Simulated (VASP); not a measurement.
# BiTe3 (Pm-3n) in VASP: notebook

The runs below take BiTe3 through single point, with PBE.

Everything below comes from runs of VASP 6.6.1. Logs are shortened: lines on timing, memory, paths and dates and some standing lists are left out, and cuts for length are marked.

## (1) The cell of the first run

Symmetry: Pm-3n, No. 223, cubic system. Conventional cell: a = 6.222 Å, b = 6.222 Å, c = 6.222 Å, α = 90.00°, β = 90.00°, γ = 90.00°. Bi (site symmetry m-3) has 12 Te at 3.48 Å within 4.6 Å. Within 4.1 Å of Te (site symmetry -4m2) lie 10 Te at 3.11 to 3.81 Å and 4 Bi at 3.48 Å.

The cell was generated, and may not be a known phase.

## (2) Single point, PBE

The input, INCAR:

```
ALGO = Normal
EDIFF = 1E-6
ENCUT = 500
GGA = PE
GGA_COMPAT = False
ISIF = 2
ISMEAR = 0
LASPH = True
LCHARG = False
LREAL = False
LWAVE = False
NBANDS = 43
NELM = 120
PREC = Accurate
SIGMA = 0.2
```

The input, KPOINTS:

```
k-points
0
Gamma
  3 3 3
```

The input, POSCAR:

```
BiTe3
1.0
    6.2223224525      0.0000000000      0.0000000000
    0.0000000000      6.2223224525      0.0000000000
    0.0000000000      0.0000000000      6.2223224525
Bi Te
2 6
Direct
    0.0000000000      0.0000000000      0.0000000000
    0.5000000000      0.5000000000      0.5000000000
    0.2500000000      0.0000000000      0.5000000000
    0.7500000000      0.0000000000      0.5000000000
    0.5000000000      0.2500000000      0.0000000000
    0.5000000000      0.7500000000      0.0000000000
    0.0000000000      0.5000000000      0.2500000000
    0.0000000000      0.5000000000      0.7500000000
```

Potentials or basis: VASP PAW PBE potentials, release 64 (Bi_d, Te).

Run with:

```
$ cat potpaw_PBE.64/Bi_d/POTCAR potpaw_PBE.64/Te/POTCAR > POTCAR
$ mpirun -np 1 vasp_std > vasp.out
```

OUTCAR:

```text
EDIFF = 1E-6
   ENCUT = 500
   GGA = PE
   ISIF = 2
   ISMEAR = 0
   LASPH = True
   LREAL = False
   NELM = 120
   PREC = Accurate

 ion  position               nearest neighbor table
   1  0.000  0.000  0.000-   3 3.48   4 3.48   5 3.48   6 3.48   7 3.48   8 3.48   3 3.48   4 3.48
                             7 3.48   8 3.48   5 3.48   6 3.48
   2  0.500  0.500  0.500-   3 3.48   4 3.48   5 3.48   6 3.48   7 3.48   8 3.48   5 3.48   6 3.48
                             3 3.48   4 3.48   7 3.48   8 3.48
   3  0.250  0.000  0.500-   4 3.11   4 3.11   1 3.48   1 3.48   2 3.48   2 3.48
   4  0.750  0.000  0.500-   3 3.11   3 3.11   1 3.48   1 3.48   2 3.48   2 3.48
   5  0.500  0.250  0.000-   6 3.11   6 3.11   1 3.48   2 3.48   2 3.48   1 3.48
   6  0.500  0.750  0.000-   5 3.11   5 3.11   1 3.48   2 3.48   2 3.48   1 3.48
   7  0.000  0.500  0.250-   8 3.11   8 3.11   1 3.48   2 3.48   1 3.48   2 3.48
   8  0.000  0.500  0.750-   7 3.11   7 3.11   1 3.48   2 3.48   1 3.48   2 3.48

  LATTYP: Found a simple cubic cell.
 ALAT       =     6.2223224525

  Lattice vectors:

 A1 = (   6.2223224525,   0.0000000000,   0.0000000000)
 A2 = (   0.0000000000,   6.2223224525,   0.0000000000)
 A3 = (   0.0000000000,   0.0000000000,   6.2223224525)

Analysis of symmetry for initial positions (statically):
=====================================================================
 Subroutine PRICEL returns:
 Original cell was already a primitive cell.

 Routine SETGRP: Setting up the symmetry group for a
 simple cubic supercell.

 Subroutine GETGRP returns: Found 48 space group operations
 (whereof 24 operations were pure point group operations)
 out of a pool of 48 trial point group operations.

The static configuration has the point symmetry T_h .
 The point group associated with its full space group is O_h .

Analysis of symmetry for dynamics (positions and initial velocities):
=====================================================================
 Subroutine PRICEL returns:
 Original cell was already a primitive cell.

 Routine SETGRP: Setting up the symmetry group for a
 simple cubic supercell.

 Subroutine GETGRP returns: Found 48 space group operations
 (whereof 24 operations were pure point group operations)
 out of a pool of 48 trial point group operations.

The dynamic configuration has the point symmetry T_h .
 The point group associated with its full space group is O_h .

 Subroutine INISYM returns: Found 48 space group operations
 (whereof 24 operations are pure point group operations),
 and found     1 'primitive' translations

----------------------------------------------------------------------------------------

                                     Primitive cell

  volume of cell :     240.9115

  direct lattice vectors                    reciprocal lattice vectors
     6.222322453  0.000000000  0.000000000     0.160711697  0.000000000  0.000000000
     0.000000000  6.222322453  0.000000000     0.000000000  0.160711697  0.000000000
     0.000000000  0.000000000  6.222322453     0.000000000  0.000000000  0.160711697

  length of vectors
     6.222322453  6.222322453  6.222322453     0.160711697  0.160711697  0.160711697

  position of ions in fractional coordinates (direct lattice)
     0.000000000  0.000000000  0.000000000
     0.500000000  0.500000000  0.500000000
     0.250000000  0.000000000  0.500000000
     0.750000000  0.000000000  0.500000000
     0.500000000  0.250000000  0.000000000
     0.500000000  0.750000000  0.000000000
     0.000000000  0.500000000  0.250000000
     0.000000000  0.500000000  0.750000000

  ion indices of the primitive-cell ions
   primitive index   ion index
                 1           1
                 2           2
                 3           3
                 4           4
                 5           5
                 6           6
                 7           7
                 8           8

----------------------------------------------------------------------------------------

 KPOINTS: k-points

Automatic generation of k-mesh.
 Grid dimensions read from file:
 generate k-points for:    3    3    3

 Generating k-lattice:

  Cartesian coordinates                     Fractional coordinates (reciprocal lattice)
     0.053570566  0.000000000  0.000000000     0.333333333  0.000000000  0.000000000
     0.000000000  0.053570566  0.000000000     0.000000000  0.333333333  0.000000000
     0.000000000  0.000000000  0.053570566     0.000000000  0.000000000  0.333333333

  Length of vectors
     0.053570566  0.053570566  0.053570566

  Shift w.r.t. Gamma in fractional coordinates (k-lattice)
     0.000000000  0.000000000  0.000000000

 Subroutine IBZKPT returns following result:
 ===========================================

 Found      4 irreducible k-points:

 Following reciprocal coordinates:
            Coordinates               Weight
  0.000000  0.000000  0.000000      1.000000
  0.333333  0.000000  0.000000      6.000000
  0.333333  0.333333  0.000000     12.000000
  0.333333  0.333333  0.333333      8.000000
   k-points           NKPTS =      4   k-points in BZ     NKDIM =      4   number of bands    NBANDS=     43
   number of dos      NEDOS =    301   number of ions     NIONS =      8
   total plane-waves  NPLWV = 110592
   dimension x,y,z NGX =    48 NGY =   48 NGZ =   48
   dimension x,y,z NGXF=    96 NGYF=   96 NGZF=   96
   ions per type =               2   6
   NGX,Y,Z   is equivalent  to a cutoff of  12.82, 12.82, 12.82 a.u.
   NGXF,Y,Z  is equivalent  to a cutoff of  25.65, 25.65, 25.65 a.u.
 SYSTEM =  unknown system
   PREC   = accura    normal or accurate (medium, high low for compatibility)
   ISTART =      0    job   : 0-new  1-cont  2-samecut
   ICHARG =      2    charge: 1-file 2-atom 10-const
   ISPIN  =      1    spin polarized calculation?
   LNONCOLLINEAR =      F non collinear calculations
   LSORBIT =      F    spin-orbit coupling
   LASPH  =      T    aspherical Exc in radial PAW
   ENCUT  =  500.0 eV  36.75 Ry    6.06 a.u.  11.34 11.34 11.34*2*pi/ulx,y,z
   NELM   =    120;   NELMIN=  2; NELMDL= -5     # of ELM steps
   EDIFF  = 0.1E-05   stopping-criterion for ELM
   LREAL  =      F    real-space projection
   EDIFFG = 0.1E-04   stopping-criterion for IOM
   NSW    =      0    number of steps for IOM
   IBRION =     -1    ionic relax: 0-MD 1-quasi-New 2-CG
   NFREE  =      0    steps in history (QN), initial steepest desc. (CG)
   ISIF   =      2    stress and relaxation
   ISYM   =      2    0-nonsym 1-usesym 2-fastsym
   POTIM  = 0.5000    time-step for ionic-motion
   TEBEG  =    0.0;   TEEND  =   0.0 temperature during run
   PSTRESS=    0.0 pullay stress
   NELECT =      66.0000    total number of electrons
   NUPDOWN=      -1.0000    fix difference up-down
   EMIN   =  10.00;   EMAX   =-10.00  energy-range for DOS
   EFERMI =   0.00;   METHOD = LEGACY
   ISMEAR =     0;   SIGMA  =   0.20  broadening in eV -4-tet -1-fermi 0-gaus
   EFERMI_NEDOS =   21; number of points for ismear=-14 and -15
   IALGO  =     38    algorithm
   IMIX   =      4    mixing-type and parameters
     AMIX     =   0.40;   BMIX     =  1.00
     AMIX_MAG =   1.60;   BMIX_MAG =  1.00
  volume/ion in A,a.u.               =      30.11       203.22
  Fermi-wavevector in a.u.,A,eV,Ry     =   1.063254  2.009258 15.381505  1.130509
  Thomas-Fermi vector in A             =   2.198732
   LORBIT       =      0    0 simple, 1 ext, 2 COOP (PROOUT), +10 PAW based schemes
   GGA     = PE    functional components
   LHFCALC =     F    Hartree Fock is set to
   AEXX    =    0.0000 exact exchange contribution
   IVDW    =     0    specifies the selected vdW correction
   LEPSILON=     F    determine dielectric tensor
   LRPA    =     F    only Hartree local field effects (RPA)
 non-spin polarized calculation
 Gauss-broadening in eV      SIGMA  =   0.20
  energy-cutoff  :      500.00
  volume of cell :      240.91
 maximum number of plane-waves:      6127
 NGX is ok and might be reduce to    48

 number of electron      65.9999968 magnetization

 Free energy of the ion-electron system (eV)
  ---------------------------------------------------
  ext. energy  EPLUGINS =         0.00000000
  ---------------------------------------------------
  free energy    TOTEN  =       -24.53836068 eV

  energy without entropy =      -24.40049744  energy(sigma->0) =      -24.46942906

 E-fermi :   7.2824     XC(G=0):  -9.9679

 val. band max:        7.1117294253   @ k =   0.0000   0.0000   0.0000
 cond. band min:       7.3131027457   @ k =   0.3333   0.3333   0.0000
 fundamental gap:      0.2013733205
 Fermi energy:         7.2824277169

 k-point     1 :       0.0000    0.0000    0.0000
  band No.  band energies     occupation
      1     -16.0217      2.00000
      2     -16.0217      2.00000
      3     -16.0198      2.00000
      4     -16.0198      2.00000
      5     -16.0166      2.00000
      6     -16.0166      2.00000
[... 35 lines left out ...]
     42      11.0584      0.00000
     43      12.4888      0.00000

 k-point     2 :       0.3333    0.0000    0.0000
  band No.  band energies     occupation
      1     -16.0212      2.00000
      2     -16.0208      2.00000
      3     -16.0202      2.00000
      4     -16.0198      2.00000
      5     -16.0163      2.00000
      6     -16.0163      2.00000
[... 35 lines left out ...]
     42      10.8507      0.00000
     43      12.5186      0.00000

 k-point     3 :       0.3333    0.3333    0.0000
  band No.  band energies     occupation
      1     -16.0208      2.00000
      2     -16.0204      2.00000
      3     -16.0202      2.00000
      4     -16.0198      2.00000
      5     -16.0170      2.00000
      6     -16.0166      2.00000
[... 35 lines left out ...]
     42      10.6850      0.00000
     43      12.8556      0.00000

 k-point     4 :       0.3333    0.3333    0.3333
  band No.  band energies     occupation
      1     -16.0202      2.00000
      2     -16.0202      2.00000
      3     -16.0199      2.00000
      4     -16.0199      2.00000
      5     -16.0168      2.00000
      6     -16.0165      2.00000
[... 35 lines left out ...]
     42       9.0000      0.00000
     43      13.0636      0.00000

------------------------ aborting loop because EDIFF is reached ----------------------------------------

  FORCE on cell =-STRESS in cart. coord.  units (eV):
  Direction    XX          YY          ZZ          XY          YZ          ZX
  --------------------------------------------------------------------------------------
  -------------------------------------------------------------------------------------
  Total       -0.4015835     -0.4015835     -0.4015835      0.0000000     -0.0000000      0.0000000
  in kB       -2.6707235     -2.6707235     -2.6707235      0.0000000     -0.0000000      0.0000000
  external PRESSURE =      -2.6707235 kB  Pullay stress =       0.0000000 kB

 VOLUME and BASIS-vectors are now :
 -----------------------------------------------------------------------------
  energy-cutoff  :      500.00
  volume of cell :      240.91
      direct lattice vectors                 reciprocal lattice vectors
     6.222322453  0.000000000  0.000000000     0.160711697  0.000000000  0.000000000
     0.000000000  6.222322453  0.000000000     0.000000000  0.160711697  0.000000000
     0.000000000  0.000000000  6.222322453     0.000000000  0.000000000  0.160711697

 POSITION                                       TOTAL-FORCE (eV/Angst)
 -----------------------------------------------------------------------------------
      0.00000      0.00000      0.00000         0.000000     -0.000000      0.000000
      3.11116      3.11116      3.11116         0.000000     -0.000000      0.000000
      1.55558      0.00000      3.11116         0.000000      0.000000      0.000000
      4.66674      0.00000      3.11116        -0.000000     -0.000000     -0.000000
      3.11116      1.55558      0.00000         0.000000      0.000000     -0.000000
      3.11116      4.66674      0.00000         0.000000     -0.000000      0.000000
      0.00000      3.11116      1.55558         0.000000      0.000000      0.000000
      0.00000      3.11116      4.66674         0.000000     -0.000000      0.000000
 -----------------------------------------------------------------------------------
    total drift:                                0.000000     -0.000000     -0.000000

  FREE ENERGIE OF THE ION-ELECTRON SYSTEM (eV)
  ---------------------------------------------------
  free  energy   TOTEN  =       -24.5383606845 eV

  energy  without entropy=      -24.4004974426  energy(sigma->0) =      -24.46942906
```

Run time: 90 s. Hardware: 1 thread of Intel Xeon 8481C, shared host; peak memory 0.32 GiB.

What came out:

```
Free energy            : -24.5384 eV
Pressure               : -0.3 GPa
Band gap on the k mesh : zero (bands 33 and 34 overlap by 0.29 eV)
```

Levels at points of the mesh, in eV from the Fermi level:
```csv
k point,band 29,band 30,band 31,band 32,band 33,band 34,band 35,band 36,band 37,band 38
"(0.00, 0.00, 0.00)",-1.91,-1.91,-0.17,-0.17,-0.17,1.21,1.21,1.21,1.98,1.98
```

Caveat: spin-orbit coupling is left out, which moves the levels of the heavy elements.

## (3) Single point, PBE

This run uses another cell than the first one, of 29.69 Å³/atom.

The input, INCAR:

```
SYSTEM = BiTe3
  PREC = Accurate
  ENCUT = 500
  EDIFF = 1E-6
  ISMEAR = 0
  SIGMA = 0.2
  LREAL = .False.
  LASPH = .True.
  NELM = 120
  ALGO = Normal
  ISIF = 2
  LWAVE = .False.
  LCHARG = .False.
  GGA = PE
  NBANDS = 43
  GGA_COMPAT = .False.
```

The input, KPOINTS:

```
regular mesh
0
Gamma
  3 3 3
  0 0 0
```

The input, POSCAR:

```
BiTe3
1.0
    6.1931036197      0.0000000000      0.0000000000
    0.0000000000      6.1931036197      0.0000000000
    0.0000000000      0.0000000000      6.1931036197
Bi Te
2 6
Direct
    0.0000000000      0.0000000000      0.0000000000
    0.5000000000      0.5000000000      0.5000000000
    0.2500000000      0.5000000000      0.0000000000
    0.7500000000      0.5000000000      0.0000000000
    0.0000000000      0.2500000000      0.5000000000
    0.0000000000      0.7500000000      0.5000000000
    0.5000000000      0.0000000000      0.2500000000
    0.5000000000      0.0000000000      0.7500000000
```

Potentials or basis: VASP PAW PBE potentials, release 64 (Bi_d, Te).

Run with:

```
$ cat potpaw_PBE.64/Bi_d/POTCAR potpaw_PBE.64/Te/POTCAR > POTCAR
$ mpirun -np 1 vasp_std > vasp.out
```

OUTCAR:

```text
SYSTEM = BiTe3
   PREC = Accurate
   ENCUT = 500
   EDIFF = 1E-6
   ISMEAR = 0
   LREAL = .False.
   LASPH = .True.
   NELM = 120
   ISIF = 2
   GGA = PE

 ion  position               nearest neighbor table
   1  0.000  0.000  0.000-   3 3.46   4 3.46   5 3.46   6 3.46   7 3.46   8 3.46   5 3.46   6 3.46
                             3 3.46   4 3.46   7 3.46   8 3.46
   2  0.500  0.500  0.500-   3 3.46   4 3.46   5 3.46   6 3.46   7 3.46   8 3.46   3 3.46   4 3.46
                             7 3.46   8 3.46   5 3.46   6 3.46
   3  0.250  0.500  0.000-   4 3.10   4 3.10   1 3.46   2 3.46   1 3.46   2 3.46
[... 381 lines left out ...]
  in kB        4.6359681      4.6359681      4.6359681      0.0000000     -0.0000000     -0.0000000
  external PRESSURE =       4.6359681 kB  Pullay stress =       0.0000000 kB

 VOLUME and BASIS-vectors are now :
 -----------------------------------------------------------------------------
  energy-cutoff  :      500.00
  volume of cell :      237.53
      direct lattice vectors                 reciprocal lattice vectors
     6.193103620  0.000000000  0.000000000     0.161469929  0.000000000  0.000000000
     0.000000000  6.193103620  0.000000000     0.000000000  0.161469929  0.000000000
     0.000000000  0.000000000  6.193103620     0.000000000  0.000000000  0.161469929

 POSITION                                       TOTAL-FORCE (eV/Angst)
 -----------------------------------------------------------------------------------
      0.00000      0.00000      0.00000         0.000000     -0.000000     -0.000000
      3.09655      3.09655      3.09655         0.000000     -0.000000     -0.000000
      1.54828      3.09655      0.00000         0.000000      0.000000      0.000000
      4.64483      3.09655      0.00000        -0.000000     -0.000000     -0.000000
      0.00000      1.54828      3.09655        -0.000000     -0.000000      0.000000
      0.00000      4.64483      3.09655         0.000000      0.000000     -0.000000
      3.09655      0.00000      1.54828         0.000000     -0.000000      0.000000
      3.09655      0.00000      4.64483         0.000000      0.000000     -0.000000
 -----------------------------------------------------------------------------------
    total drift:                                0.000000     -0.000000     -0.000000

  FREE ENERGIE OF THE ION-ELECTRON SYSTEM (eV)
  ---------------------------------------------------
  free  energy   TOTEN  =       -24.5360088626 eV

  energy  without entropy=      -24.4027400996  energy(sigma->0) =      -24.46937448
```

OSZICAR:

```text
N       E                     dE             d eps       ncg     rms          rms(c)
DAV:   1     0.549221695379E+03    0.54922E+03   -0.27809E+04   344   0.139E+03
DAV:   2     0.370088883586E+02   -0.51221E+03   -0.49108E+03   379   0.341E+02
DAV:   3    -0.218779756920E+02   -0.58887E+02   -0.56670E+02   416   0.129E+02
DAV:   4    -0.247343855497E+02   -0.28564E+01   -0.27950E+01   384   0.299E+01
DAV:   5    -0.248743839656E+02   -0.14000E+00   -0.13993E+00   490   0.701E+00    0.133E+01
DAV:   6    -0.245456939459E+02    0.32869E+00   -0.46081E-01   392   0.424E+00    0.906E+00
DAV:   7    -0.245423381191E+02    0.33558E-02   -0.27933E-01   383   0.197E+00    0.116E+00
DAV:   8    -0.245355387330E+02    0.67994E-02   -0.30537E-02   373   0.116E+00    0.340E-01
DAV:   9    -0.245360248161E+02   -0.48608E-03   -0.42906E-03   402   0.303E-01    0.125E-01
DAV:  10    -0.245360100134E+02    0.14803E-04   -0.19266E-04   437   0.700E-02    0.641E-02
DAV:  11    -0.245360112024E+02   -0.11891E-05   -0.27897E-05   405   0.261E-02    0.350E-02
DAV:  12    -0.245360089791E+02    0.22233E-05   -0.39148E-06   287   0.127E-02    0.502E-03
DAV:  13    -0.245360088626E+02    0.11653E-06   -0.93191E-07   190   0.738E-03
   1 F= -.24536009E+02 E0= -.24469374E+02  d E =-.133269E+00
```

It took 49 s on 1 thread of Intel Xeon (Emerald Rapids), shared host; peak memory 0.31 GiB.

Results:

```
Free energy            : -24.5360 eV
Pressure               : 0.5 GPa
Band gap on the k mesh : zero (bands 33 and 34 overlap by 0.30 eV)
```

Caveat: spin-orbit coupling is left out, which moves the levels of the heavy elements.

The gap in the log of VASP goes by the Fermi energy; the results here count the filled bands.